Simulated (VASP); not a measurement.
# Mn (Fd-3m) in VASP: notebook

The runs below take Mn through single point, relaxation of cell and atoms, with PBE.

Program: VASP 6.6.1. These are calculated values, not measurements. Logs are shortened: lines on timing, memory, paths and dates and some standing lists are left out, and cuts for length are marked.

**1. The cell of the first run**

It takes space group Fd-3m (No. 227, cubic). The conventional cell has a = 5.143 Å, b = 5.143 Å, c = 5.143 Å, α = 90.00°, β = 90.00°, γ = 90.00°. Mn (site symmetry -43m) has 4 Mn at 2.23 Å within 2.9 Å.

This isn't the form of Mn at room conditions, which is a 58-atom cubic cell.

**2. Single point, PBE (17.00 Å³/atom)**

INCAR reads:

```
SYSTEM = Mn
PREC = Accurate
ENCUT = 520
EDIFF = 1E-6
ISMEAR = -1
SIGMA = 0.1
LREAL = .False.
LASPH = .True.
NELM = 100
ALGO = Normal
ISIF = 2
LWAVE = .False.
LCHARG = .False.
GGA = PE
NBANDS = 20
```

KPOINTS reads:

```
Automatic mesh
0
Gamma
  18 18 18
  0 0 0
```

POSCAR reads:

```
Mn
1.0
    0.0000000000      2.5714859867      2.5714859867
    2.5714859867      0.0000000000      2.5714859867
    2.5714859867      2.5714859867      0.0000000000
Mn
2
Direct
    0.1250000000      0.1250000000      0.1250000000
    0.8750000000      0.8750000000      0.8750000000
```

Potentials or basis: VASP PAW PBE potentials, release 64 (Mn_pv).

Started as:

```sh
$ cat potpaw_PBE.64/Mn_pv/POTCAR > POTCAR
$ mpirun -np 1 vasp_std > vasp.out
```

OUTCAR:

```text
SYSTEM = Mn
   PREC = Accurate
   ENCUT = 520
   EDIFF = 1E-6
   ISMEAR = -1
   LREAL = .False.
   LASPH = .True.
   NELM = 100
   ISIF = 2
   GGA = PE

 ion  position               nearest neighbor table
   1  0.125  0.125  0.125-   2 2.23   2 2.23   2 2.23   2 2.23
   2  0.875  0.875  0.875-   1 2.23   1 2.23   1 2.23   1 2.23

  LATTYP: Found a face centered cubic cell.
 ALAT       =     5.1429719734

  Lattice vectors:

 A1 = (   0.0000000000,   2.5714859867,   2.5714859867)
 A2 = (   2.5714859867,   0.0000000000,   2.5714859867)
 A3 = (   2.5714859867,   2.5714859867,   0.0000000000)

Analysis of symmetry for initial positions (statically):
=====================================================================
 Subroutine PRICEL returns:
 Original cell was already a primitive cell.

 Routine SETGRP: Setting up the symmetry group for a
 face centered cubic supercell.

 Subroutine GETGRP returns: Found 48 space group operations
 (whereof 12 operations were pure point group operations)
 out of a pool of 48 trial point group operations.

The static configuration has the point symmetry D_3d.
 The point group associated with its full space group is O_h .

Analysis of symmetry for dynamics (positions and initial velocities):
=====================================================================
 Subroutine PRICEL returns:
 Original cell was already a primitive cell.

 Routine SETGRP: Setting up the symmetry group for a
 face centered cubic supercell.

 Subroutine GETGRP returns: Found 48 space group operations
 (whereof 12 operations were pure point group operations)
 out of a pool of 48 trial point group operations.

The dynamic configuration has the point symmetry D_3d.
 The point group associated with its full space group is O_h .

 Subroutine INISYM returns: Found 48 space group operations
 (whereof 12 operations are pure point group operations),
 and found     1 'primitive' translations

----------------------------------------------------------------------------------------

                                     Primitive cell

  volume of cell :      34.0081

  direct lattice vectors                    reciprocal lattice vectors
     0.000000000  2.571485987  2.571485987    -0.194440103  0.194440103  0.194440103
     2.571485987  0.000000000  2.571485987     0.194440103 -0.194440103  0.194440103
     2.571485987  2.571485987  0.000000000     0.194440103  0.194440103 -0.194440103

  length of vectors
     3.636630358  3.636630358  3.636630358     0.336780137  0.336780137  0.336780137

  position of ions in fractional coordinates (direct lattice)
     0.125000000  0.125000000  0.125000000
     0.875000000  0.875000000  0.875000000

  ion indices of the primitive-cell ions
   primitive index   ion index
                 1           1
                 2           2

----------------------------------------------------------------------------------------

 KPOINTS: Automatic mesh

Automatic generation of k-mesh.
 Grid dimensions read from file:
 generate k-points for:   18   18   18

 Generating k-lattice:

  Cartesian coordinates                     Fractional coordinates (reciprocal lattice)
    -0.010802228  0.010802228  0.010802228     0.055555556  0.000000000  0.000000000
     0.010802228 -0.010802228  0.010802228     0.000000000  0.055555556  0.000000000
     0.010802228  0.010802228 -0.010802228     0.000000000  0.000000000  0.055555556

  Length of vectors
     0.018710008  0.018710008  0.018710008

  Shift w.r.t. Gamma in fractional coordinates (k-lattice)
     0.000000000  0.000000000  0.000000000

 Subroutine IBZKPT returns following result:
 ===========================================

 Found    195 irreducible k-points:

 Following reciprocal coordinates:
            Coordinates               Weight
  0.000000  0.000000  0.000000      1.000000
  0.055556  0.000000  0.000000      8.000000
  0.111111  0.000000  0.000000      8.000000
  0.166667  0.000000  0.000000      8.000000
  0.222222  0.000000  0.000000      8.000000
  0.277778  0.000000  0.000000      8.000000
[... 16 lines left out ...]
 -0.277778  0.055556  0.000000     24.000000
 -0.222222  0.055556  0.000000     24.000000
 [... further k-points ...]
   k-points           NKPTS =    195   k-points in BZ     NKDIM =    195   number of bands    NBANDS=     20
   number of dos      NEDOS =    301   number of ions     NIONS =      2
   total plane-waves  NPLWV =  21952
   dimension x,y,z NGX =    28 NGY =   28 NGZ =   28
   dimension x,y,z NGXF=    56 NGYF=   56 NGZF=   56
   ions per type =               2
   NGX,Y,Z   is equivalent  to a cutoff of  12.80, 12.80, 12.80 a.u.
   NGXF,Y,Z  is equivalent  to a cutoff of  25.60, 25.60, 25.60 a.u.
 SYSTEM =  Mn
   PREC   = accura    normal or accurate (medium, high low for compatibility)
   ISTART =      0    job   : 0-new  1-cont  2-samecut
   ICHARG =      2    charge: 1-file 2-atom 10-const
   ISPIN  =      1    spin polarized calculation?
   LNONCOLLINEAR =      F non collinear calculations
   LSORBIT =      F    spin-orbit coupling
   LASPH  =      T    aspherical Exc in radial PAW
   ENCUT  =  520.0 eV  38.22 Ry    6.18 a.u.   6.76  6.76  6.76*2*pi/ulx,y,z
   NELM   =    100;   NELMIN=  2; NELMDL= -5     # of ELM steps
   EDIFF  = 0.1E-05   stopping-criterion for ELM
   LREAL  =      F    real-space projection
[... 7 lines left out ...]
   TEBEG  =    0.0;   TEEND  =   0.0 temperature during run
   PSTRESS=    0.0 pullay stress
   NELECT =      26.0000    total number of electrons
   NUPDOWN=      -1.0000    fix difference up-down
   EMIN   =  10.00;   EMAX   =-10.00  energy-range for DOS
   EFERMI =   0.00;   METHOD = LEGACY
   ISMEAR =    -1;   SIGMA  =   0.10  broadening in eV -4-tet -1-fermi 0-gaus
   EFERMI_NEDOS =   21; number of points for ismear=-14 and -15
   IALGO  =     38    algorithm
   IMIX   =      4    mixing-type and parameters
     AMIX     =   0.40;   BMIX     =  1.00
     AMIX_MAG =   1.60;   BMIX_MAG =  1.00
  volume/ion in A,a.u.               =      17.00       114.75
  Fermi-wavevector in a.u.,A,eV,Ry     =   1.496943  2.828811 30.488436  2.240837
  Thomas-Fermi vector in A             =   2.608894
   LORBIT       =      0    0 simple, 1 ext, 2 COOP (PROOUT), +10 PAW based schemes
   GGA     = PE    functional components
   LHFCALC =     F    Hartree Fock is set to
   AEXX    =    0.0000 exact exchange contribution
   IVDW    =     0    specifies the selected vdW correction
   LEPSILON=     F    determine dielectric tensor
   LRPA    =     F    only Hartree local field effects (RPA)
 non-spin polarized calculation
  energy-cutoff  :      520.00
  volume of cell :       34.01
 maximum number of plane-waves:       941
   NGX = 13   NGY = 13   NGZ = 13

 number of electron      26.0000004 magnetization

 Free energy of the ion-electron system (eV)
  ---------------------------------------------------
  ext. energy  EPLUGINS =         0.00000000
  ---------------------------------------------------
  free energy    TOTEN  =       -15.05652724 eV

  energy without entropy =      -14.98279925  energy(sigma->0) =      -15.01966324

 E-fermi :   4.9372     XC(G=0): -11.1083

 val. band max:        4.9330462869   @ k =  -0.1111   0.1111   0.0000
 cond. band min:       4.9394294351   @ k =  -0.3333   0.3889   0.1111
 fundamental gap:      0.0063831482
 Fermi energy:         4.9371970706

 k-point     1 :       0.0000    0.0000    0.0000
  band No.  band energies     occupation
      1     -42.8637      2.00000
      2     -42.8637      2.00000
      3     -42.8637      2.00000
      4     -42.3391      2.00000
      5     -42.3391      2.00000
      6     -42.3391      2.00000
[... 12 lines left out ...]
     19      18.3162      0.00000
     20      18.3162      0.00000

 k-point     2 :       0.0556    0.0000    0.0000
  band No.  band energies     occupation
      1     -42.8656      2.00000
      2     -42.8656      2.00000
      3     -42.8634      2.00000
      4     -42.3397      2.00000
      5     -42.3371      2.00000
      6     -42.3371      2.00000
[... 12 lines left out ...]
     19      17.7983      0.00000
     20      17.7983      0.00000

 k-point     3 :       0.1111    0.0000    0.0000
  band No.  band energies     occupation
      1     -42.8712      2.00000
      2     -42.8712      2.00000
      3     -42.8627      2.00000
      4     -42.3415      2.00000
      5     -42.3316      2.00000
      6     -42.3316      2.00000
[... 12 lines left out ...]
     19      17.2260      0.00000
     20      17.2261      0.00000

 k-point     4 :       0.1667    0.0000    0.0000
  band No.  band energies     occupation
      1     -42.8795      2.00000
      2     -42.8795      2.00000
      3     -42.8617      2.00000
      4     -42.3443      2.00000
      5     -42.3233      2.00000
      6     -42.3233      2.00000
[... 12 lines left out ...]
     19      16.7043      0.00000
     20      16.7043      0.00000

 k-point     5 :       0.2222    0.0000    0.0000
  band No.  band energies     occupation
      1     -42.8894      2.00000
      2     -42.8894      2.00000
      3     -42.8605      2.00000
      4     -42.3475      2.00000
      5     -42.3135      2.00000
      6     -42.3135      2.00000
[... 12 lines left out ...]
     19      16.2372      0.00000
     20      16.2372      0.00000
[... 353 lines left out ...]
      6     -42.2754      2.00000
[... 12 lines left out ...]
     19      14.4603      0.00000
     20      15.2938      0.00000

 k-point    22 :      -0.3333    0.0556    0.0000
  band No.  band energies     occupation
      1     -42.9231      2.00000
      2     -42.9098      2.00000
      3     -42.8475      2.00000
      4     -42.3643      2.00000
      5     -42.2931      2.00000
      6     -42.2812      2.00000
[... 12 lines left out ...]
     19      14.5411      0.00000
     20      15.7305      0.00000

 k-point    23 :      -0.2778    0.0556    0.0000
  band No.  band energies     occupation
      1     -42.9144      2.00000
      2     -42.9004      2.00000
      3     -42.8499      2.00000
      4     -42.3603      2.00000
      5     -42.3024      2.00000
      6     -42.2895      2.00000
[... 12 lines left out ...]
     19      14.7357      0.00000
     20      16.2420      0.00000

 k-point    24 :      -0.2222    0.0556    0.0000
  band No.  band energies     occupation
      1     -42.9039      2.00000
      2     -42.8903      2.00000
      3     -42.8526      2.00000
      4     -42.3557      2.00000
      5     -42.3125      2.00000
      6     -42.2997      2.00000
[... 12 lines left out ...]
     19      15.0303      0.00000
     20      16.7963      0.00000

 [... further k-points ...]

------------------------ aborting loop because EDIFF is reached ----------------------------------------

  FORCE on cell =-STRESS in cart. coord.  units (eV):
  Direction    XX          YY          ZZ          XY          YZ          ZX
  --------------------------------------------------------------------------------------
  -------------------------------------------------------------------------------------
  Total       -2.6832703     -2.6832703     -2.6832703     -0.0000000     -0.0000000      0.0000000
  in kB     -126.4132272   -126.4132272   -126.4132272     -0.0000000     -0.0000000      0.0000000
  external PRESSURE =    -126.4132272 kB  Pullay stress =       0.0000000 kB

 VOLUME and BASIS-vectors are now :
 -----------------------------------------------------------------------------
  energy-cutoff  :      520.00
  volume of cell :       34.01
      direct lattice vectors                 reciprocal lattice vectors
     0.000000000  2.571485987  2.571485987    -0.194440103  0.194440103  0.194440103
     2.571485987  0.000000000  2.571485987     0.194440103 -0.194440103  0.194440103
     2.571485987  2.571485987  0.000000000     0.194440103  0.194440103 -0.194440103

 POSITION                                       TOTAL-FORCE (eV/Angst)
 -----------------------------------------------------------------------------------
      0.64287      0.64287      0.64287         0.000000      0.000000      0.000000
      4.50010      4.50010      4.50010        -0.000000     -0.000000     -0.000000
 -----------------------------------------------------------------------------------
    total drift:                                0.000000      0.000000     -0.000000

  FREE ENERGIE OF THE ION-ELECTRON SYSTEM (eV)
  ---------------------------------------------------
  free  energy   TOTEN  =       -15.0565272363 eV

  energy  without entropy=      -14.9827992534  energy(sigma->0) =      -15.01966324
```

Wall time 72 s (1 thread of Intel Xeon Platinum 8488C (Sapphire Rapids), shared host); peak memory 0.23 GiB.

What came out:

```
Free energy            : -15.0565 eV
Pressure               : -12.6 GPa
Band gap on the k mesh : zero (bands 13 and 14 overlap by 0.62 eV)
```

Caveat: the cell stands under tension; the run has no spin polarisation.

**3. Relaxation of cell and atoms, PBE, collinear spin, antiferromagnetic start**

This run uses another cell than the first one, of 15.86 Å³/atom.

INCAR reads:

```
PREC = Accurate
ENCUT = 680
EDIFF = 1E-7
ISMEAR = -1
SIGMA = 0.05
LREAL = False
LASPH = True
NELM = 200
ALGO = Normal
ISIF = 3
LWAVE = False
LCHARG = False
ISPIN = 2
MAGMOM = 3 -3
LORBIT = 11
LMAXMIX = 4
GGA = PE
IBRION = 2
NSW = 80
EDIFFG = -0.01
GGA_COMPAT = False
NELMIN = 4
```

KPOINTS reads:

```
regular mesh
0
Gamma
  11 11 11
```

POSCAR reads:

```
Mn
1.0
    0.0000000000      2.5125686141      2.5125686141
    2.5125686141      0.0000000000      2.5125686141
    2.5125686141      2.5125686141      0.0000000000
Mn
2
Direct
    0.1250000000      0.1250000000      0.1250000000
    0.8750000000      0.8750000000      0.8750000000
```

Potentials or basis: VASP PAW PBE potentials, release 64 (Mn_sv).

Started as:

```sh
$ cat potpaw_PBE.64/Mn_sv/POTCAR > POTCAR
$ mpirun -np 1 vasp_std > vasp.out
```

OUTCAR:

```text
PREC = Accurate
   ENCUT = 680
   EDIFF = 1E-7
   ISMEAR = -1
   LREAL = False
   LASPH = True
   NELM = 200
   ISIF = 3
   ISPIN = 2
   LORBIT = 11
   GGA = PE
   IBRION = 2
   NSW = 80
   EDIFFG = -0.01
   NELMIN = 4

 ion  position               nearest neighbor table
   1  0.125  0.125  0.125-   2 2.18   2 2.18   2 2.18   2 2.18
   2  0.875  0.875  0.875-   1 2.18   1 2.18   1 2.18   1 2.18

  LATTYP: Found a face centered cubic cell.
 ALAT       =     5.0251372282

  Lattice vectors:

 A1 = (   0.0000000000,   2.5125686141,   2.5125686141)
 A2 = (   2.5125686141,   0.0000000000,   2.5125686141)
 A3 = (   2.5125686141,   2.5125686141,   0.0000000000)

Analysis of symmetry for initial positions (statically):
=====================================================================
 Subroutine PRICEL returns:
 Original cell was already a primitive cell.

 Routine SETGRP: Setting up the symmetry group for a
 face centered cubic supercell.

 Subroutine GETGRP returns: Found 48 space group operations
 (whereof 12 operations were pure point group operations)
 out of a pool of 48 trial point group operations.

The static configuration has the point symmetry D_3d.
[... 187 lines left out ...]
  -------------------------------------------------------------------------------------
  Total        0.7188339      0.7188339      0.7188339     -0.0000000     -0.0000000      0.0000000
  in kB       36.3040743     36.3040743     36.3040743     -0.0000000     -0.0000000      0.0000000
  external PRESSURE =      36.3040743 kB  Pullay stress =       0.0000000 kB
[... 63 lines left out ...]
 number of electron      29.9999977 magnetization      -0.0000000

 number of electron      29.9999977 magnetization       0.0000000

 Free energy of the ion-electron system (eV)
  ---------------------------------------------------
  ext. energy  EPLUGINS =         0.00000000
  ---------------------------------------------------
  free energy    TOTEN  =       -15.58275695 eV

  energy without entropy =      -15.57784862  energy(sigma->0) =      -15.58030279

 E-fermi :   7.9387     XC(G=0): -11.2690

 val. band max:        7.9138696007   @ k =   0.0909   0.0909   0.0000
 cond. band min:       7.9950697497   @ k =   0.0909   0.0000   0.0000
 fundamental gap:      0.0812001490
 Fermi energy:         7.9387357358

 spin component 1

 k-point     1 :       0.0000    0.0000    0.0000
  band No.  band energies     occupation
      1     -72.4343      1.00000
      2     -70.0862      1.00000
      3     -41.2184      1.00000
      4     -41.2184      1.00000
      5     -41.2184      1.00000
      6     -38.8758      1.00000
[... 517 lines left out ...]
     18       9.4234      0.00000
     19       9.8132      0.00000

 [... further k-points ...]

 spin component 2

 k-point     1 :       0.0000    0.0000    0.0000
  band No.  band energies     occupation
      1     -72.4343      1.00000
      2     -70.0862      1.00000
      3     -41.2184      1.00000
      4     -41.2184      1.00000
      5     -41.2184      1.00000
      6     -38.8758      1.00000
[... 548 lines left out ...]
  FREE ENERGIE OF THE ION-ELECTRON SYSTEM (eV)
  ---------------------------------------------------
  free  energy   TOTEN  =       -15.5827569546 eV

  energy  without entropy=      -15.5778486222  energy(sigma->0) =      -15.58030279

 reached required accuracy - stopping structural energy minimisation

 total charge

# of ion       s       p       d       tot
------------------------------------------
    1        2.290   6.024   4.771  13.084
    2        2.290   6.024   4.771  13.084
--------------------------------------------------
tot          4.579  12.047   9.541  26.168

 magnetization (x)

# of ion       s       p       d       tot
------------------------------------------
    1        0.042  -0.003   2.047   2.087
    2       -0.042   0.003  -2.047  -2.087
--------------------------------------------------
tot          0.000   0.000   0.000   0.000
```

It took 2.8 min on 1 thread of Intel Xeon 6975P-C (Granite Rapids), shared host; peak memory 0.23 GiB.

Results:

```yaml
Free_energy: -15.5828 eV
Relaxed_volume: 16.67 Å³/atom
Relaxed_cell: a = 3.613 Å, b = 3.613 Å, c = 3.613 Å, α = 60.00°, β = 60.00°, γ = 60.00°
Space_group_after_relaxing_to_0.1_Å: Fd-3m (No. 227)
Energy_gained_by_relaxing: 8.7 meV/atom
Ionic_steps: 3
Pressure_after_relaxing: 0.0 GPa
Band_gap_on_the_k_mesh: zero (filled and empty bands overlap)
Net_moment: 0.00 μB per cell
Site_moments: Mn +2.09, -2.09 μB
Valence_electrons_inside_the_program's_atomic_spheres: Mn 13.08
```

Step by step:
```
step  energy change (eV)  largest force (eV/Å)  pressure (GPa)  volume (Å³)
   1              0.0000                0.0000            3.63        31.72
   2             -0.0174                0.0000           -0.11        33.40
   3             -0.0174                0.0000           -0.04        33.34
```

Final structure:
```
Mn
1.0
     0.00000    2.55457    2.55457
     2.55457    0.00000    2.55457
     2.55457    2.55457    0.00000
Mn
2
Direct
  0.12500 0.12500 0.12500
  0.87500 0.87500 0.87500
```

Levels at points of the mesh, in eV from the Fermi level:
Spin up:
| k point | band 13 | band 14 | band 15 | band 16 | band 17 | band 18 |
| --- | --- | --- | --- | --- | --- | --- |
| (0.00, 0.00, 0.00) | -2.41 | -2.41 | 0.15 | 0.15 | 0.15 | 1.80 |
Spin down:
| k point | band 13 | band 14 | band 15 | band 16 | band 17 | band 18 |
| --- | --- | --- | --- | --- | --- | --- |
| (0.00, 0.00, 0.00) | -2.41 | -2.41 | 0.15 | 0.15 | 0.15 | 1.80 |

Caveat: the antiferromagnetic order is the one typed at the start, and another may lie lower.

The gap in the log of VASP goes by the Fermi energy; the results here count the filled bands.